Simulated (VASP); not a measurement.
# B (R-3m) in VASP: a series of runs

B is run at these levels: PBEsol; tasks: single point, relaxation of cell and atoms.

All numbers are computed with VASP 6.6.1; they aren't measurements. Logs are shortened: lines on timing, memory, paths and dates and some standing lists are left out, and cuts for length are marked.

## (1) The cell of the first run

Symmetry: R-3m, No. 166, trigonal system. Conventional cell: a = 2.629 Å, b = 2.629 Å, c = 7.314 Å, α = 90.00°, β = 90.00°, γ = 120.00°. Within 2.3 Å of B (site symmetry 3m) lie 6 B at 1.76 to 2.17 Å.

## (2) Single point, PBEsol

File INCAR:

```
SYSTEM = B
ALGO     = Normal         ! electronic algorithm
EDIFF    = 1E-6           ! SCF threshold, eV
ENCUT    = 500            ! plane-wave cutoff, eV
GGA      = PS             ! functional
GGA_COMPAT= .False.      
ISIF     = 2              ! what is computed and relaxed
ISMEAR   = 0              ! smearing method
LASPH    = .True.         ! aspherical terms in the spheres
LCHARG   = .False.        ! write CHGCAR
LREAL    = .False.        ! projectors in reciprocal space
LWAVE    = .False.        ! write WAVECAR
NBANDS   = 10             ! bands
NELM     = 120            ! most SCF steps
PREC     = Accurate       ! precision mode
SIGMA    = 0.1            ! smearing width, eV
```

File KPOINTS:

```
k-points
0
Gamma
  9 9 9
  0 0 0
```

File POSCAR:

```
B
1.0
    1.3146712942      0.7590258256      2.4379002952
   -1.3146712942      0.7590258256      2.4379002952
    0.0000000000     -1.5180516513      2.4379002952
B
2
Direct
    0.2275400000      0.2275400000      0.2275400000
    0.7724600000      0.7724600000      0.7724600000
```

Potentials or basis: VASP PAW PBE potentials, release 64 (B).

The run is started by

```sh
$ cat potpaw_PBE.64/B/POTCAR > POTCAR
$ mpirun -np 1 vasp_std > vasp.out
```

OUTCAR:

```text
SYSTEM = B
   EDIFF = 1E-6
   ENCUT = 500
   GGA = PS
   ISIF = 2
   ISMEAR = 0
   LASPH = .True.
   LREAL = .False.
   NELM = 120
   PREC = Accurate

 ion  position               nearest neighbor table
   1  0.228  0.228  0.228-   2 1.76   2 1.76   2 1.76   2 2.17   2 2.17   2 2.17
   2  0.772  0.772  0.772-   1 1.76   1 1.76   1 1.76   1 2.17   1 2.17   1 2.17

  LATTYP: Found a trigonal (rhomboedric) cell.
 ALAT       =     2.8719050585
 COS(alpha) =     0.5808936906

  Lattice vectors:

 A1 = (   1.3146712942,   0.7590258256,   2.4379002952)
 A2 = (  -1.3146712942,   0.7590258256,   2.4379002952)
 A3 = (   0.0000000000,  -1.5180516513,   2.4379002952)

Analysis of symmetry for initial positions (statically):
=====================================================================
 Subroutine PRICEL returns:
 Original cell was already a primitive cell.

 Routine SETGRP: Setting up the symmetry group for a
 trigonal (rhombohedral) supercell.

 Subroutine GETGRP returns: Found 12 space group operations
 (whereof 12 operations were pure point group operations)
 out of a pool of 12 trial point group operations.

The static configuration has the point symmetry D_3d.

Analysis of symmetry for dynamics (positions and initial velocities):
=====================================================================
 Subroutine PRICEL returns:
 Original cell was already a primitive cell.

 Routine SETGRP: Setting up the symmetry group for a
 trigonal (rhombohedral) supercell.

 Subroutine GETGRP returns: Found 12 space group operations
 (whereof 12 operations were pure point group operations)
 out of a pool of 12 trial point group operations.

The dynamic configuration has the point symmetry D_3d.

 Subroutine INISYM returns: Found 12 space group operations
 (whereof 12 operations are pure point group operations),
 and found     1 'primitive' translations

----------------------------------------------------------------------------------------

                                     Primitive cell

  volume of cell :      14.5962

  direct lattice vectors                    reciprocal lattice vectors
     1.314671294  0.759025826  2.437900295     0.380323205  0.219579705  0.136729683
    -1.314671294  0.759025826  2.437900295    -0.380323205  0.219579705  0.136729683
     0.000000000 -1.518051651  2.437900295     0.000000000 -0.439159409  0.136729682

  length of vectors
     2.871905059  2.871905059  2.871905059     0.459952164  0.459952164  0.459952164

  position of ions in fractional coordinates (direct lattice)
     0.227540000  0.227540000  0.227540000
     0.772460000  0.772460000  0.772460000

  ion indices of the primitive-cell ions
   primitive index   ion index
                 1           1
                 2           2

----------------------------------------------------------------------------------------

 KPOINTS: k-points

Automatic generation of k-mesh.
 Grid dimensions read from file:
 generate k-points for:    9    9    9

 Generating k-lattice:

  Cartesian coordinates                     Fractional coordinates (reciprocal lattice)
     0.042258134  0.024397745  0.015192187     0.111111111 -0.000000000  0.000000000
    -0.042258134  0.024397745  0.015192187    -0.000000000  0.111111111  0.000000000
     0.000000000 -0.048795490  0.015192187     0.000000000  0.000000000  0.111111111

  Length of vectors
     0.051105796  0.051105796  0.051105796

  Shift w.r.t. Gamma in fractional coordinates (k-lattice)
     0.000000000  0.000000000  0.000000000

 Subroutine IBZKPT returns following result:
 ===========================================

 Found     85 irreducible k-points:

 Following reciprocal coordinates:
            Coordinates               Weight
  0.000000  0.000000  0.000000      1.000000
  0.111111  0.000000  0.000000      6.000000
  0.222222 -0.000000  0.000000      6.000000
  0.333333  0.000000  0.000000      6.000000
  0.444444 -0.000000  0.000000      6.000000
  0.111111  0.111111  0.000000      6.000000
[... 16 lines left out ...]
 -0.333333  0.333333  0.000000      6.000000
  0.444444  0.444444  0.000000      6.000000
 [... further k-points ...]
   k-points           NKPTS =     85   k-points in BZ     NKDIM =     85   number of bands    NBANDS=     10
   number of dos      NEDOS =    301   number of ions     NIONS =      2
   total plane-waves  NPLWV =  13824
   dimension x,y,z NGX =    24 NGY =   24 NGZ =   24
   dimension x,y,z NGXF=    48 NGYF=   48 NGZF=   48
   ions per type =               2
   NGX,Y,Z   is equivalent  to a cutoff of  13.89, 13.89, 13.89 a.u.
   NGXF,Y,Z  is equivalent  to a cutoff of  27.79, 27.79, 27.79 a.u.
 SYSTEM =  B
   PREC   = accura    normal or accurate (medium, high low for compatibility)
   ISTART =      0    job   : 0-new  1-cont  2-samecut
   ICHARG =      2    charge: 1-file 2-atom 10-const
   ISPIN  =      1    spin polarized calculation?
   LNONCOLLINEAR =      F non collinear calculations
   LSORBIT =      F    spin-orbit coupling
   LASPH  =      T    aspherical Exc in radial PAW
   ENCUT  =  500.0 eV  36.75 Ry    6.06 a.u.   5.24  5.24  5.24*2*pi/ulx,y,z
   NELM   =    120;   NELMIN=  2; NELMDL= -5     # of ELM steps
   EDIFF  = 0.1E-05   stopping-criterion for ELM
   LREAL  =      F    real-space projection
   EDIFFG = 0.1E-04   stopping-criterion for IOM
   NSW    =      0    number of steps for IOM
   IBRION =     -1    ionic relax: 0-MD 1-quasi-New 2-CG
   NFREE  =      0    steps in history (QN), initial steepest desc. (CG)
   ISIF   =      2    stress and relaxation
   ISYM   =      2    0-nonsym 1-usesym 2-fastsym
   POTIM  = 0.5000    time-step for ionic-motion
   TEBEG  =    0.0;   TEEND  =   0.0 temperature during run
   PSTRESS=    0.0 pullay stress
   NELECT =       6.0000    total number of electrons
   NUPDOWN=      -1.0000    fix difference up-down
   EMIN   =  10.00;   EMAX   =-10.00  energy-range for DOS
   EFERMI =   0.00;   METHOD = LEGACY
   ISMEAR =     0;   SIGMA  =   0.10  broadening in eV -4-tet -1-fermi 0-gaus
   EFERMI_NEDOS =   21; number of points for ismear=-14 and -15
   IALGO  =     38    algorithm
   IMIX   =      4    mixing-type and parameters
     AMIX     =   0.40;   BMIX     =  1.00
     AMIX_MAG =   1.60;   BMIX_MAG =  1.00
  volume/ion in A,a.u.               =       7.30        49.25
  Fermi-wavevector in a.u.,A,eV,Ry     =   1.217246  2.300261 20.159579  1.481687
  Thomas-Fermi vector in A             =   2.352573
   LORBIT       =      0    0 simple, 1 ext, 2 COOP (PROOUT), +10 PAW based schemes
   GGA     = PS    functional components
   LHFCALC =     F    Hartree Fock is set to
   AEXX    =    0.0000 exact exchange contribution
   IVDW    =     0    specifies the selected vdW correction
   LEPSILON=     F    determine dielectric tensor
   LRPA    =     F    only Hartree local field effects (RPA)
 non-spin polarized calculation
 Gauss-broadening in eV      SIGMA  =   0.10
  energy-cutoff  :      500.00
  volume of cell :       14.60
 maximum number of plane-waves:       381
 NGX is ok and might be reduce to    24

 number of electron       6.0000000 magnetization

 Free energy of the ion-electron system (eV)
  ---------------------------------------------------
  ext. energy  EPLUGINS =         0.00000000
  ---------------------------------------------------
  free energy    TOTEN  =       -11.58477423 eV

  energy without entropy =      -11.58109985  energy(sigma->0) =      -11.58293704

 E-fermi :   6.2802     XC(G=0): -12.0265

 val. band max:        6.2776264724   @ k =  -0.4444   0.1111   0.1111
 cond. band min:       6.3210510221   @ k =   0.4444   0.3333   0.2222
 fundamental gap:      0.0434245496
 Fermi energy:         6.2801717998

 k-point     1 :       0.0000    0.0000    0.0000
  band No.  band energies     occupation
      1      -8.8692      2.00000
      2       7.9956      0.00000
      3      10.0206      0.00000
      4      10.0206      0.00000
      5      13.5666      0.00000
      6      18.3135      0.00000
      7      18.3135      0.00000
      8      24.0855      0.00000
      9      24.5260      0.00000
     10      24.5261      0.00000

 k-point     2 :       0.1111    0.0000    0.0000
  band No.  band energies     occupation
      1      -8.5537      2.00000
      2       7.8609      0.00000
      3       8.7076      0.00000
      4       9.7665      0.00000
      5      13.8606      0.00000
      6      17.8591      0.00000
      7      18.2124      0.00000
      8      22.0134      0.00000
      9      23.6028      0.00000
     10      24.6696      0.00000

 k-point     3 :       0.2222   -0.0000    0.0000
  band No.  band energies     occupation
      1      -7.6085      2.00000
      2       5.5365      2.00000
      3       7.8820      0.00000
      4       9.2358      0.00000
      5      14.0262      0.00000
      6      16.5233      0.00000
      7      17.8175      0.00000
      8      19.9417      0.00000
      9      23.4364      0.00000
     10      26.1187      0.00000

 k-point     4 :       0.3333    0.0000    0.0000
  band No.  band energies     occupation
      1      -6.0394      2.00000
      2       2.1059      2.00000
      3       7.9555      0.00000
      4       8.7726      0.00000
      5      13.2161      0.00000
      6      15.1242      0.00000
      7      17.4990      0.00000
      8      19.2029      0.00000
      9      24.6586      0.00000
     10      28.5113      0.00000
[... 222 lines left out ...]
 k-point    22 :      -0.4444    0.3333   -0.0000
  band No.  band energies     occupation
      1      -1.8253      2.00000
      2       1.3323      2.00000
      3       1.7555      2.00000
      4       5.1437      2.00000
      5       9.4987      0.00000
      6      19.7691      0.00000
      7      20.4776      0.00000
      8      21.5104      0.00000
      9      24.7804      0.00000
     10      29.6774      0.00000

 k-point    23 :      -0.3333    0.3333    0.0000
  band No.  band energies     occupation
      1      -1.2693      2.00000
      2       0.4951      2.00000
      3       1.2083      2.00000
      4       6.2110      1.67192
      5       9.9898      0.00000
      6      18.3529      0.00000
      7      20.4294      0.00000
      8      24.1823      0.00000
      9      24.5667      0.00000
     10      26.5525      0.00000

 k-point    24 :       0.4444    0.4444    0.0000
  band No.  band energies     occupation
      1      -2.6761      2.00000
      2       0.9248      2.00000
      3       4.1733      2.00000
      4       5.3447      2.00000
      5       8.8971      0.00000
      6      14.4869      0.00000
      7      22.3707      0.00000
      8      24.0180      0.00000
      9      25.3699      0.00000
     10      34.1443      0.00000

 [... further k-points ...]

------------------------ aborting loop because EDIFF is reached ----------------------------------------

  FORCE on cell =-STRESS in cart. coord.  units (eV):
  Direction    XX          YY          ZZ          XY          YZ          ZX
  --------------------------------------------------------------------------------------
  -------------------------------------------------------------------------------------
  Total        0.1678325      0.1678325     -2.1509873      0.0000000      0.0000000      0.0000000
  in kB       18.4223785     18.4223785   -236.1062640      0.0000000      0.0000000      0.0000000
  external PRESSURE =     -66.4205023 kB  Pullay stress =       0.0000000 kB

 VOLUME and BASIS-vectors are now :
 -----------------------------------------------------------------------------
  energy-cutoff  :      500.00
  volume of cell :       14.60
      direct lattice vectors                 reciprocal lattice vectors
     1.314671294  0.759025826  2.437900295     0.380323205  0.219579705  0.136729683
    -1.314671294  0.759025826  2.437900295    -0.380323205  0.219579705  0.136729683
     0.000000000 -1.518051651  2.437900295     0.000000000 -0.439159409  0.136729682

 POSITION                                       TOTAL-FORCE (eV/Angst)
 -----------------------------------------------------------------------------------
      0.00000     -0.00000      1.66416         0.000000     -0.000000      1.570368
      0.00000     -0.00000      5.64954         0.000000      0.000000     -1.570368
 -----------------------------------------------------------------------------------
    total drift:                               -0.000000      0.000000     -0.000000

  FREE ENERGIE OF THE ION-ELECTRON SYSTEM (eV)
  ---------------------------------------------------
  free  energy   TOTEN  =       -11.5847742252 eV

  energy  without entropy=      -11.5810998475  energy(sigma->0) =      -11.58293704
```

Wall time 9 s (1 thread of Intel Xeon 8259CL, shared host); peak memory 0.13 GiB.

What came out:

```yaml
Free_energy: -11.5848 eV
Pressure: -6.6 GPa
Largest_force: 1.570 eV/Å
Band_gap_on_the_k_mesh: zero (bands 3 and 4 overlap by 7.34 eV)
```

Forces in eV/Å, atoms in the order of the input:
```
B    0.000  0.000  1.570
B    0.000  0.000 -1.570
```

Stress tensor (GPa, compression positive):
```
  1.84   0.00   0.00
  0.00   1.84   0.00
  0.00   0.00 -23.61
```

Caveat: the stress differs along the axes, from -24 to 2 GPa; the PAW data sets were made with another functional, which shifts forces and pressure a little.

## (3) Relaxation of cell and atoms, PBEsol

File INCAR:

```
ALGO = Normal ; EDIFF = 1E-7
EDIFFG = -0.04 ; ENCUT = 640
GGA = PS ; GGA_COMPAT = F
IBRION = 2 ; ISIF = 3
ISMEAR = 0 ; KPAR = 8
LASPH = T ; LCHARG = F
LREAL = F ; LWAVE = F
NELM = 120 ; NELMIN = 4
NSW = 90 ; PREC = Accurate
SIGMA = 0.1
```

File KPOINTS:

```
k-points
0
Gamma
  9 9 9
```

File POSCAR:

```
B
1.0
    1.1328233616      0.6540358727      5.4748642246
   -1.1328233616      0.6540358727      5.4748642246
    0.0000000000     -1.3080717455      5.4748642246
B
3
Direct
    0.0000000000      0.0000000000      0.0000000000
    0.2222200000      0.2222200000      0.2222200000
    0.7777800000      0.7777800000      0.7777800000
```

Potentials or basis: VASP PAW PBE potentials, release 64 (B).

The run is started by

```sh
$ cat potpaw_PBE.64/B/POTCAR > POTCAR
$ mpirun -np 8 vasp_std > vasp.out
```

Run time: 12 min. Hardware: 8 MPI ranks of Intel Xeon Platinum 8259CL at 2.50GHz (Skylake/Cascade Lake), shared host; peak memory 0.33 GiB.

It converged, with:

* Free energy: -17.9287 eV
* Relaxed volume: 7.29 Å³/atom
* Relaxed cell: a = 7.847 Å, b = 7.847 Å, c = 7.847 Å, α = 13.19°, β = 13.19°, γ = 13.19°
* Space group after relaxing (to 0.1 Å): R-3m (No. 166)
* Energy gained by relaxing: 748.0 meV/atom
* Ionic steps: 45
* Pressure after relaxing: 0.4 GPa
* Largest force after relaxing: 0.017 eV/Å
* Band gap on the k mesh: zero (an odd number of electrons rules out a gap without spin polarisation)

Forces on the atoms (eV/Å):
```
B    0.000  0.000  0.000
B    0.000  0.000  0.017
B    0.000  0.000 -0.017
```

Stress tensor (GPa, compression positive):
```
0.17 0.00 0.00
0.00 0.17 0.00
0.00 0.00 0.84
```

Step by step:
```tsv
step	energy change (eV)	largest force (eV/Å)	pressure (GPa)	volume (Å³)
1	0.0000	0.3817	-43.81	24.34
3	-1.2161	0.4527	0.78	17.68
5	-1.2340	0.3684	-0.54	17.79
7	-1.2674	0.4455	11.90	17.67
9	-1.2849	0.0052	5.15	17.80
11	-1.4398	0.1723	1.32	18.49
13	-1.5640	0.2764	-0.81	19.92
15	-1.5704	0.2694	-0.49	19.76
17	-1.5971	0.1409	3.83	18.54
19	-1.6074	0.1165	-1.22	18.93
21	-1.6174	0.0059	-6.74	19.18
23	-1.6607	0.0557	-8.23	19.21
25	-1.8480	0.0368	-6.45	19.22
27	-1.9266	0.1946	1.98	19.16
29	-1.9899	0.8004	13.32	19.07
31	-1.9978	1.1007	16.50	19.16
33	-2.0110	1.0117	15.39	19.20
35	-2.1048	0.7123	11.63	19.69
37	-2.2345	0.2522	0.95	21.64
39	-2.2360	0.1942	1.58	21.41
41	-2.2395	0.1378	-1.23	21.73
43	-2.2437	0.0005	0.37	21.79
45	-2.2441	0.0166	0.39	21.87
```

Final structure:
```
B
1.0
     0.90092    0.52015    7.77744
    -0.90092    0.52015    7.77744
     0.00000   -1.04030    7.77744
B
3
Direct
  0.00000 0.00000 0.00000
  0.20550 0.20550 0.20550
  0.79449 0.79449 0.79449
```

Levels at points of the mesh, in eV from the Fermi level:
| k point | band 3 | band 4 | band 5 | band 6 | band 7 | band 8 |
| --- | --- | --- | --- | --- | --- | --- |
| (0.00, 0.00, 0.00) | -13.84 | -8.35 | -6.90 | 1.64 | 6.89 | 15.46 |

Caveat: a cell axis changed by over 15 % at a fixed basis, so the end point is rough; the PAW data sets were made with another functional, which shifts forces and pressure a little; an odd number of electrons without spin polarisation forces a metal; a magnetic or distorted state may lie lower.

The gap in the log of VASP goes by the Fermi energy; the results here count the filled bands.